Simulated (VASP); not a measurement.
Here is a VASP 6.6.1 calculation.

The input INCAR:

```
SYSTEM = Re
PREC = Accurate
ENCUT = 520
EDIFF = 1E-8
ISMEAR = -1
SIGMA = 0.05
LREAL = .FALSE.
LASPH = .TRUE.
NELM = 120
ALGO = Normal
ISIF = 2
LWAVE = .FALSE.
LCHARG = .FALSE.
GGA = PE
LEFG = .TRUE.
NBANDS = 10
GGA_COMPAT = .FALSE.
```

The input KPOINTS:

```
regular mesh
0
G
  11 11 11
  0 0 0
```

POSCAR

```
Re
1.0
   -1.5570899009      1.5570899009      1.5570899009
    1.5570899009     -1.5570899009      1.5570899009
    1.5570899009      1.5570899009     -1.5570899009
Re
1
Direct
    0.0000000000      0.0000000000      0.0000000000
```

Potentials or basis: VASP PAW PBE potentials, release 64 (Re).

The run is started by

```sh
$ cat potpaw_PBE.64/Re/POTCAR > POTCAR
$ mpirun -np 1 vasp_std > vasp.out
```

**Question.** Predict the pressure.

**Answer.** -0.8 GPa.

**Question.** Predict the band gap on the k mesh.

**Answer.** Zero (an odd number of electrons rules out a gap without spin polarisation).

Caveat: spin-orbit coupling is left out, which moves the levels of the heavy elements.

The VASP run behind this took 19 s of wall time on one MPI rank of Intel Xeon (Emerald Rapids). The host was shared with other jobs, which can slow a run.
